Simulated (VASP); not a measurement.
# GaP (F-43m) in VASP: notebook

GaP is run at these levels: PBEsol, LDA; tasks: single point, relaxation of cell and atoms.

Program: VASP 6.6.1. These are calculated values, not measurements. Logs are shortened: lines on timing, memory, paths and dates and some standing lists are left out, and cuts for length are marked.

### 1 The cell of the first run

It takes space group F-43m (No. 216, cubic). Conventional cell: a = 5.353 Å, b = 5.353 Å, c = 5.353 Å, α = 90.00°, β = 90.00°, γ = 90.00°. Ga (site symmetry -43m) has 4 P at 2.32 Å within 3.1 Å. P (site symmetry -43m) has 4 Ga at 2.32 Å within 3.1 Å.

### 2 Single point, PBEsol

The input, INCAR:

```
SYSTEM = GaP
PREC = Accurate ; ENCUT = 500
EDIFF = 1E-6 ; ISMEAR = 0
SIGMA = 0.01 ; LREAL = .FALSE.
LASPH = .TRUE. ; NELM = 120
ALGO = Normal ; ISIF = 2
LWAVE = .FALSE. ; LCHARG = .TRUE.
GGA = PS ; LELF = .TRUE.
LVHAR = .TRUE. ; NBANDS = 16
GGA_COMPAT = .FALSE.
```

The input, KPOINTS:

```
Automatic mesh
0
G
  8 8 8
  0 0 0
```

The input, POSCAR:

```
GaP
1.0
    0.0000000000      2.6766985327      2.6766985327
    2.6766985327      0.0000000000      2.6766985327
    2.6766985327      2.6766985327      0.0000000000
Ga P
1 1
Direct
    0.0000000000      0.0000000000      0.0000000000
    0.7500000000      0.7500000000      0.7500000000
```

Potentials or basis: VASP PAW PBE potentials, release 64 (Ga_d, P).

On the command line:

```console
> cat potpaw_PBE.64/Ga_d/POTCAR potpaw_PBE.64/P/POTCAR > POTCAR
> mpirun -np 1 vasp_std > vasp.out
```

OUTCAR:

```text
SYSTEM = GaP
   PREC = Accurate
   ENCUT = 500
   EDIFF = 1E-6
   ISMEAR = 0
   LREAL = .FALSE.
   LASPH = .TRUE.
   NELM = 120
   ISIF = 2
   GGA = PS

 ion  position               nearest neighbor table
   1  0.000  0.000  0.000-   2 2.32   2 2.32   2 2.32   2 2.32
   2  0.750  0.750  0.750-   1 2.32   1 2.32   1 2.32   1 2.32

  LATTYP: Found a face centered cubic cell.
 ALAT       =     5.3533970654

  Lattice vectors:

 A1 = (   0.0000000000,   2.6766985327,   2.6766985327)
 A2 = (   2.6766985327,   0.0000000000,   2.6766985327)
 A3 = (   2.6766985327,   2.6766985327,   0.0000000000)

Analysis of symmetry for initial positions (statically):
=====================================================================
 Subroutine PRICEL returns:
 Original cell was already a primitive cell.

 Routine SETGRP: Setting up the symmetry group for a
 face centered cubic supercell.

 Subroutine GETGRP returns: Found 24 space group operations
 (whereof 24 operations were pure point group operations)
 out of a pool of 48 trial point group operations.

The static configuration has the point symmetry T_d .

Analysis of symmetry for dynamics (positions and initial velocities):
=====================================================================
 Subroutine PRICEL returns:
 Original cell was already a primitive cell.

 Routine SETGRP: Setting up the symmetry group for a
 face centered cubic supercell.

 Subroutine GETGRP returns: Found 24 space group operations
 (whereof 24 operations were pure point group operations)
 out of a pool of 48 trial point group operations.

The dynamic configuration has the point symmetry T_d .

 Subroutine INISYM returns: Found 24 space group operations
 (whereof 24 operations are pure point group operations),
 and found     1 'primitive' translations

----------------------------------------------------------------------------------------

                                     Primitive cell

  volume of cell :      38.3556

  direct lattice vectors                    reciprocal lattice vectors
     0.000000000  2.676698533  2.676698533    -0.186797278  0.186797278  0.186797278
     2.676698533  0.000000000  2.676698533     0.186797278 -0.186797278  0.186797278
     2.676698533  2.676698533  0.000000000     0.186797278  0.186797278 -0.186797278

  length of vectors
     3.785423367  3.785423367  3.785423367     0.323542376  0.323542376  0.323542376

  position of ions in fractional coordinates (direct lattice)
     0.000000000  0.000000000  0.000000000
     0.750000000  0.750000000  0.750000000

  ion indices of the primitive-cell ions
   primitive index   ion index
                 1           1
                 2           2

----------------------------------------------------------------------------------------

 KPOINTS: Automatic mesh

Automatic generation of k-mesh.
 Grid dimensions read from file:
 generate k-points for:    8    8    8

 Generating k-lattice:

  Cartesian coordinates                     Fractional coordinates (reciprocal lattice)
    -0.023349660  0.023349660  0.023349660     0.125000000  0.000000000  0.000000000
     0.023349660 -0.023349660  0.023349660     0.000000000  0.125000000  0.000000000
     0.023349660  0.023349660 -0.023349660     0.000000000  0.000000000  0.125000000

  Length of vectors
     0.040442797  0.040442797  0.040442797

  Shift w.r.t. Gamma in fractional coordinates (k-lattice)
     0.000000000  0.000000000  0.000000000

 Subroutine IBZKPT returns following result:
 ===========================================

 Found     29 irreducible k-points:

 Following reciprocal coordinates:
            Coordinates               Weight
  0.000000  0.000000  0.000000      1.000000
  0.125000  0.000000  0.000000      8.000000
  0.250000  0.000000  0.000000      8.000000
  0.375000  0.000000  0.000000      8.000000
  0.500000  0.000000  0.000000      4.000000
  0.125000  0.125000  0.000000      6.000000
[... 16 lines left out ...]
  0.500000  0.250000  0.125000     48.000000
 -0.375000  0.250000  0.125000     24.000000
 [... further k-points ...]
   k-points           NKPTS =     29   k-points in BZ     NKDIM =     29   number of bands    NBANDS=     16
   number of dos      NEDOS =    301   number of ions     NIONS =      2
   total plane-waves  NPLWV =  21952
   dimension x,y,z NGX =    28 NGY =   28 NGZ =   28
   dimension x,y,z NGXF=    56 NGYF=   56 NGZF=   56
   ions per type =               1   1
   NGX,Y,Z   is equivalent  to a cutoff of  12.30, 12.30, 12.30 a.u.
   NGXF,Y,Z  is equivalent  to a cutoff of  24.59, 24.59, 24.59 a.u.
 SYSTEM =  GaP
   PREC   = accura    normal or accurate (medium, high low for compatibility)
   ISTART =      0    job   : 0-new  1-cont  2-samecut
   ICHARG =      2    charge: 1-file 2-atom 10-const
   ISPIN  =      1    spin polarized calculation?
   LNONCOLLINEAR =      F non collinear calculations
   LSORBIT =      F    spin-orbit coupling
   LASPH  =      T    aspherical Exc in radial PAW
   ENCUT  =  500.0 eV  36.75 Ry    6.06 a.u.   6.90  6.90  6.90*2*pi/ulx,y,z
   NELM   =    120;   NELMIN=  2; NELMDL= -5     # of ELM steps
   EDIFF  = 0.1E-05   stopping-criterion for ELM
   LREAL  =      F    real-space projection
   EDIFFG = 0.1E-04   stopping-criterion for IOM
   NSW    =      0    number of steps for IOM
   IBRION =     -1    ionic relax: 0-MD 1-quasi-New 2-CG
   NFREE  =      0    steps in history (QN), initial steepest desc. (CG)
   ISIF   =      2    stress and relaxation
   ISYM   =      2    0-nonsym 1-usesym 2-fastsym
   POTIM  = 0.5000    time-step for ionic-motion
   TEBEG  =    0.0;   TEEND  =   0.0 temperature during run
   PSTRESS=    0.0 pullay stress
   NELECT =      18.0000    total number of electrons
   NUPDOWN=      -1.0000    fix difference up-down
   EMIN   =  10.00;   EMAX   =-10.00  energy-range for DOS
   EFERMI =   0.00;   METHOD = LEGACY
   ISMEAR =     0;   SIGMA  =   0.01  broadening in eV -4-tet -1-fermi 0-gaus
   EFERMI_NEDOS =   21; number of points for ismear=-14 and -15
   IALGO  =     38    algorithm
   IMIX   =      4    mixing-type and parameters
     AMIX     =   0.40;   BMIX     =  1.00
     AMIX_MAG =   1.60;   BMIX_MAG =  1.00
  volume/ion in A,a.u.               =      19.18       129.42
  Fermi-wavevector in a.u.,A,eV,Ry     =   1.272202  2.404114 22.021015  1.618499
  Thomas-Fermi vector in A             =   2.405094
   LORBIT       =      0    0 simple, 1 ext, 2 COOP (PROOUT), +10 PAW based schemes
   GGA     = PS    functional components
   LHFCALC =     F    Hartree Fock is set to
   AEXX    =    0.0000 exact exchange contribution
   IVDW    =     0    specifies the selected vdW correction
   LEPSILON=     F    determine dielectric tensor
   LRPA    =     F    only Hartree local field effects (RPA)
 non-spin polarized calculation
 Gauss-broadening in eV      SIGMA  =   0.01
  energy-cutoff  :      500.00
  volume of cell :       38.36
 maximum number of plane-waves:       992
   NGX = 13   NGY = 13   NGZ = 13

 number of electron      17.9999985 magnetization

 Free energy of the ion-electron system (eV)
  ---------------------------------------------------
  ext. energy  EPLUGINS =         0.00000000
  ---------------------------------------------------
  free energy    TOTEN  =        -9.89678480 eV

  energy without entropy =       -9.89678480  energy(sigma->0) =       -9.89678480

 E-fermi :   5.2603     XC(G=0): -10.2675

 val. band max:        5.1363776891   @ k =   0.0000   0.0000   0.0000
 cond. band min:       6.5358508333   @ k =   0.5000   0.5000   0.0000
 fundamental gap:      1.3994731442
 Fermi energy:         5.2603386474

 k-point     1 :       0.0000    0.0000    0.0000
  band No.  band energies     occupation
      1      -9.5102      2.00000
      2      -9.5102      2.00000
      3      -9.5102      2.00000
      4      -9.3917      2.00000
      5      -9.3917      2.00000
      6      -7.8095      2.00000
[... 8 lines left out ...]
     15      14.9836      0.00000
     16      14.9836      0.00000

 k-point     2 :       0.1250    0.0000    0.0000
  band No.  band energies     occupation
      1      -9.5286      2.00000
      2      -9.5045      2.00000
      3      -9.5045      2.00000
      4      -9.3918      2.00000
      5      -9.3918      2.00000
      6      -7.5901      2.00000
[... 8 lines left out ...]
     15      14.2941      0.00000
     16      14.8833      0.00000

 k-point     3 :       0.2500    0.0000    0.0000
  band No.  band energies     occupation
      1      -9.5670      2.00000
      2      -9.4925      2.00000
      3      -9.4925      2.00000
      4      -9.3903      2.00000
      5      -9.3903      2.00000
      6      -6.9691      2.00000
[... 8 lines left out ...]
     15      14.1033      0.00000
     16      14.9995      0.00000

 k-point     4 :       0.3750    0.0000    0.0000
  band No.  band energies     occupation
      1      -9.6002      2.00000
      2      -9.4834      2.00000
      3      -9.4834      2.00000
      4      -9.3858      2.00000
      5      -9.3857      2.00000
      6      -6.0914      2.00000
[... 8 lines left out ...]
     15      15.3886      0.00000
     16      15.3886      0.00000
[... 324 lines left out ...]
 k-point    22 :       0.3750    0.2500    0.1250
  band No.  band energies     occupation
      1      -9.5937      2.00000
      2      -9.4783      2.00000
      3      -9.4734      2.00000
      4      -9.4057      2.00000
      5      -9.3809      2.00000
      6      -6.4428      2.00000
[... 8 lines left out ...]
     15      16.4355      0.00000
     16      17.7575      0.00000

 k-point    23 :       0.5000    0.2500    0.1250
  band No.  band energies     occupation
      1      -9.6118      2.00000
      2      -9.4740      2.00000
      3      -9.4624      2.00000
      4      -9.4031      2.00000
      5      -9.3811      2.00000
      6      -5.6126      2.00000
[... 8 lines left out ...]
     15      16.8737      0.00000
     16      18.1193      0.00000

 k-point    24 :      -0.3750    0.2500    0.1250
  band No.  band energies     occupation
      1      -9.6185      2.00000
      2      -9.4735      2.00000
      3      -9.4586      2.00000
      4      -9.3987      2.00000
      5      -9.3831      2.00000
      6      -5.0926      2.00000
[... 8 lines left out ...]
     15      17.2204      0.00000
     16      17.8946      0.00000

 [... further k-points ...]
[... 5 lines left out ...]
  --------------------------------------------------------------------------------------
  -------------------------------------------------------------------------------------
  Total        1.0402255      1.0402255      1.0402255     -0.0000000      0.0000000      0.0000000
  in kB       43.4519930     43.4519930     43.4519930     -0.0000000      0.0000000      0.0000000
  external PRESSURE =      43.4519930 kB  Pullay stress =       0.0000000 kB

 VOLUME and BASIS-vectors are now :
 -----------------------------------------------------------------------------
  energy-cutoff  :      500.00
  volume of cell :       38.36
      direct lattice vectors                 reciprocal lattice vectors
     0.000000000  2.676698533  2.676698533    -0.186797278  0.186797278  0.186797278
     2.676698533  0.000000000  2.676698533     0.186797278 -0.186797278  0.186797278
     2.676698533  2.676698533  0.000000000     0.186797278  0.186797278 -0.186797278

 POSITION                                       TOTAL-FORCE (eV/Angst)
 -----------------------------------------------------------------------------------
      0.00000      0.00000      0.00000         0.000000      0.000000      0.000000
      4.01505      4.01505      4.01505        -0.000000     -0.000000     -0.000000
 -----------------------------------------------------------------------------------
    total drift:                               -0.000001     -0.000001     -0.000000

  FREE ENERGIE OF THE ION-ELECTRON SYSTEM (eV)
  ---------------------------------------------------
  free  energy   TOTEN  =        -9.8967847974 eV

  energy  without entropy=       -9.8967847974  energy(sigma->0) =       -9.89678480
```

It took 27 s on 1 thread of Intel Xeon 8481C, shared host; peak memory 0.16 GiB.

What came out:

| Item | Value |
| --- | --- |
| Free energy | -9.8968 eV |
| Pressure | 4.3 GPa |
| Band gap on the k mesh | 1.40 eV (least direct gap 2.20 eV) |

Caveat: the cell stands under pressure; the PAW data sets were made with another functional, which shifts forces and pressure a little. A k mesh can miss the band edges.

### 3 Relaxation of cell and atoms, LDA, target pressure 30 GPa, at which the enthalpy is minimised

This run uses another cell than the first one, of 15.87 Å³/atom.

The input, INCAR:

```
SYSTEM = GaP
PREC = Accurate ; ENCUT = 500
EDIFF = 1E-7 ; ISMEAR = 0
SIGMA = 0.01 ; LREAL = .FALSE.
LASPH = .TRUE. ; NELM = 120
ALGO = Normal ; ISIF = 3
LWAVE = .FALSE. ; LCHARG = .FALSE.
IBRION = 2 ; NSW = 80
EDIFFG = -0.001 ; PSTRESS = 300.0
GGA_COMPAT = .FALSE. ; NELMIN = 4
```

The input, KPOINTS:

```
regular mesh
0
G
  10 10 10
  0 0 0
```

The input, POSCAR:

```
GaP
1.0
    0.0000000000      2.5129852108      2.5129852108
    2.5129852108      0.0000000000      2.5129852108
    2.5129852108      2.5129852108      0.0000000000
Ga P
1 1
Direct
    0.0000000000      0.0000000000      0.0000000000
    0.7500000000      0.7500000000      0.7500000000
```

Potentials or basis: VASP PAW LDA potentials, release 64 (Ga_d, P).

On the command line:

```console
> cat potpaw_LDA.64/Ga_d/POTCAR potpaw_LDA.64/P/POTCAR > POTCAR
> mpirun -np 1 vasp_std > vasp.out
```

It took 67 s on 1 thread of Intel Xeon 8481C, shared host; peak memory 0.16 GiB.

It converged, with:

| Quantity | Value |
| --- | --- |
| Free energy | -9.8723 eV |
| Relaxed volume | 15.88 Å³/atom |
| Relaxed cell | a = 3.555 Å, b = 3.555 Å, c = 3.555 Å, α = 60.00°, β = 60.00°, γ = 60.00° |
| Space group after relaxing (to 0.1 Å) | F-43m (No. 216) |
| Energy change on relaxing (the run minimises the enthalpy) | -2.5 meV/atom |
| Ionic steps | 5 |
| Pressure after relaxing | 30.0 GPa |
| Band gap on the k mesh | 0.91 eV (least direct gap 3.62 eV) |

Step by step:
```tsv
step	energy change (eV)	largest force (eV/Å)	pressure (GPa)	volume (Å³)
1	0.0000	0.0000	30.16	31.74
2	-0.0139	0.0000	29.68	31.81
3	-0.0048	0.0000	30.02	31.76
4	-0.0052	0.0000	29.98	31.77
5	-0.0049	0.0000	30.00	31.77
```

Final structure:
```cif
data_structure
_symmetry_space_group_name_H-M 'P 1'
_symmetry_Int_Tables_number 1
_cell_length_a 3.5549
_cell_length_b 3.5549
_cell_length_c 3.5549
_cell_angle_alpha 60.000
_cell_angle_beta 60.000
_cell_angle_gamma 60.000
_cell_volume 31.77
loop_
_atom_site_label
_atom_site_type_symbol
_atom_site_fract_x
_atom_site_fract_y
_atom_site_fract_z
_atom_site_occupancy
Ga1 Ga 0.00000 0.00000 0.00000 1
P1 P 0.75000 0.75000 0.75000 1
```

Levels at points of the mesh, in eV from the valence-band top:
```csv
k point,band 7,band 8,band 9,band 10,band 11,band 12
"(0.00, 0.00, 0.00)",0.00,0.00,0.00,3.62,3.62,3.62
"(0.50, 0.00, 0.00)",-8.35,-1.54,-1.54,2.26,4.45,4.45
"(0.50, 0.50, 0.00)",-8.16,-3.69,-3.69,0.91,1.28,12.24
```

Caveat: the cell is relaxed towards a set pressure, so the run minimises the enthalpy, not the energy. A k mesh can miss the band edges.

### 4 Single point, LDA

This run uses another cell than the first one, of 19.38 Å³/atom.

The input, INCAR:

```
PREC = Accurate ; ENCUT = 500
EDIFF = 1E-6 ; ISMEAR = 0
SIGMA = 0.01 ; LREAL = F
LASPH = T ; NELM = 120
ALGO = Normal ; ISIF = 2
LWAVE = F ; LCHARG = F
GGA = CA ; NBANDS = 16
GGA_COMPAT = F
```

The input, KPOINTS:

```
regular mesh
0
Gamma
  10 10 10
```

The input, POSCAR:

```
GaP
1.0
    0.0000000000      2.6858643208      2.6858643208
    2.6858643208      0.0000000000      2.6858643208
    2.6858643208      2.6858643208      0.0000000000
Ga P
1 1
Direct
    0.0000000000      0.0000000000      0.0000000000
    0.7500000000      0.7500000000      0.7500000000
```

On the command line:

```console
> cat potpaw_LDA.64/Ga_d/POTCAR potpaw_LDA.64/P/POTCAR > POTCAR
> mpirun -np 1 vasp_std > vasp.out
```

Wall time 13 s (1 thread of Intel Xeon 8481C, shared host); peak memory 0.15 GiB.

Results (log left out):

* Free energy: -10.4513 eV
* Pressure: 1.1 GPa
* Band gap on the k mesh: 1.38 eV (least direct gap 2.00 eV)

Levels at points of the mesh, in eV from the valence-band top:
| k point | band 5 | band 6 | band 7 | band 8 | band 9 | band 10 | band 11 | band 12 | band 13 | band 14 |
| --- | --- | --- | --- | --- | --- | --- | --- | --- | --- | --- |
| (0.00, 0.00, 0.00) | -14.67 | -12.85 | 0.00 | 0.00 | 0.00 | 2.00 | 3.78 | 3.78 | 3.78 | 8.69 |
| (0.50, 0.00, 0.00) | -14.67 | -10.62 | -6.96 | -1.19 | -1.19 | 1.65 | 4.62 | 4.62 | 8.13 | 10.97 |
| (0.50, 0.50, 0.00) | -14.65 | -9.64 | -7.05 | -2.86 | -2.86 | 1.41 | 1.64 | 10.79 | 10.79 | 11.37 |

A k mesh can miss the band edges.

### 5 Single point, LDA

This run uses another cell than the first one, of 17.15 Å³/atom.

The input, INCAR:

```
SYSTEM = GaP
PREC = Accurate
ENCUT = 500
EDIFF = 1E-6
ISMEAR = 0
SIGMA = 0.01
LREAL = .False.
LASPH = .True.
NELM = 120
ALGO = Normal
ISIF = 2
LWAVE = .False.
LCHARG = .True.
GGA = CA
LELF = .True.
LVHAR = .True.
NBANDS = 16
GGA_COMPAT = .False.
```

The input, KPOINTS:

```
regular mesh
0
Gamma
  10 10 10
  0 0 0
```

The input, POSCAR:

```
GaP
1.0
    0.0000000000      2.5790110938      2.5790110938
    2.5790110938      0.0000000000      2.5790110938
    2.5790110938      2.5790110938      0.0000000000
Ga P
1 1
Direct
    0.0000000000      0.0000000000      0.0000000000
    0.7500000000      0.7500000000      0.7500000000
```

On the command line:

```console
> cat potpaw_LDA.64/Ga_d/POTCAR potpaw_LDA.64/P/POTCAR > POTCAR
> mpirun -np 1 vasp_std > vasp.out
```

Wall time 19 s (1 thread of Intel Xeon 8481C, shared host); peak memory 0.15 GiB.

It converged, with:

```
Free energy            : -10.2323 eV
Pressure               : 16.1 GPa
Band gap on the k mesh : 1.12 eV (least direct gap 3.05 eV)
```

Levels at points of the mesh, in eV from the valence-band top:
| k point | band 5 | band 6 | band 7 | band 8 | band 9 | band 10 | band 11 | band 12 | band 13 | band 14 |
| --- | --- | --- | --- | --- | --- | --- | --- | --- | --- | --- |
| (0.00, 0.00, 0.00) | -14.95 | -13.88 | 0.00 | 0.00 | 0.00 | 3.05 | 3.70 | 3.70 | 3.70 | 9.27 |
| (0.50, 0.00, 0.00) | -14.94 | -11.20 | -7.77 | -1.40 | -1.40 | 2.03 | 4.54 | 4.54 | 8.28 | 11.95 |
| (0.50, 0.50, 0.00) | -14.91 | -10.05 | -7.70 | -3.34 | -3.34 | 1.12 | 1.45 | 11.70 | 11.70 | 12.61 |

Caveat: the cell stands under pressure. A k mesh can miss the band edges.

### 6 Overview

```csv
task,level,potentials or basis,cell,k mesh,gap on the mesh (eV),pressure (GPa)
single point,PBEsol,"VASP PAW PBE potentials, release 64 (Ga_d, P)","a = 3.785 Å, angles 60.0°, 2 atoms",8 × 8 × 8,1.40,4.3
relaxation of cell and atoms,LDA,"VASP PAW LDA potentials, release 64 (Ga_d, P)","relaxed to 30 GPa from a = 3.554 Å, angles 60.0°, 2 atoms",10 × 10 × 10,0.91,30.0
single point,LDA,"VASP PAW LDA potentials, release 64 (Ga_d, P)","a = 3.798 Å, angles 60.0°, 2 atoms",10 × 10 × 10,1.38,1.1
single point,LDA,"VASP PAW LDA potentials, release 64 (Ga_d, P)","a = 3.647 Å, angles 60.0°, 2 atoms",10 × 10 × 10,1.12,16.1
```

Alike in all rows: no spin polarisation; cutoff (eV) 500; smearing gaussian 0.01 eV.

Caveats: the cell stands under pressure (at least some runs); the PAW data sets were made with another functional, which shifts forces and pressure a little (at least some runs); the cell is relaxed towards a set pressure, so the run minimises the enthalpy, not the energy (at least some runs).

Total energies depend on the potentials used, so only differences within one code and one set of settings carry meaning.
